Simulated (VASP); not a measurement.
Write the native input for VASP 6.6.1 that does the following.

* Task: single point
* Functional: LDA
* Potentials or basis: VASP PAW LDA potentials, release 64 (Ga_d, Sb)
* Cutoff: 500 eV
* k mesh: 12 × 12 × 12
* Occupations: gaussian, width 0.1 eV
* Spin: no spin polarisation
* Dipole correction: no
* Further INCAR settings: ALGO = Normal; EDIFF = 1e-06; NBANDS = 16

The structure of GaSb lies in POSCAR:

```
GaSb
1.0
    0.0000000000      3.0244648513      3.0244648513
    3.0244648513      0.0000000000      3.0244648513
    3.0244648513      3.0244648513      0.0000000000
Ga Sb
1 1
Direct
    0.0000000000      0.0000000000      0.0000000000
    0.2500000000      0.2500000000      0.2500000000
```

One way to write it, as run:

INCAR

```
SYSTEM = GaSb
PREC = Accurate ; ENCUT = 500
EDIFF = 1E-6 ; ISMEAR = 0
SIGMA = 0.1 ; LREAL = .False.
LASPH = .True. ; NELM = 120
ALGO = Normal ; ISIF = 2
LWAVE = .False. ; LCHARG = .True.
LELF = .True. ; LVHAR = .True.
NBANDS = 16 ; GGA_COMPAT = .False.
```

KPOINTS

```
regular mesh
0
Gamma
  12 12 12
  0 0 0
```

Potentials or basis: VASP PAW LDA potentials, release 64 (Ga_d, Sb).

Launch:

```bash
$ cat potpaw_LDA.64/Ga_d/POTCAR potpaw_LDA.64/Sb/POTCAR > POTCAR
$ mpirun -np 1 vasp_std > vasp.out
```

It gave:

- Pressure: 0.2 GPa
- Band gap on the k mesh: 0.12 eV

Caveat: semilocal functionals underestimate gaps, and a narrow one can read as zero; spin-orbit coupling is left out, which moves the levels of the heavy elements.

Run time: 31 s on 1 thread of Intel Xeon 8481C, on a shared host, peak memory 0.2 GiB.
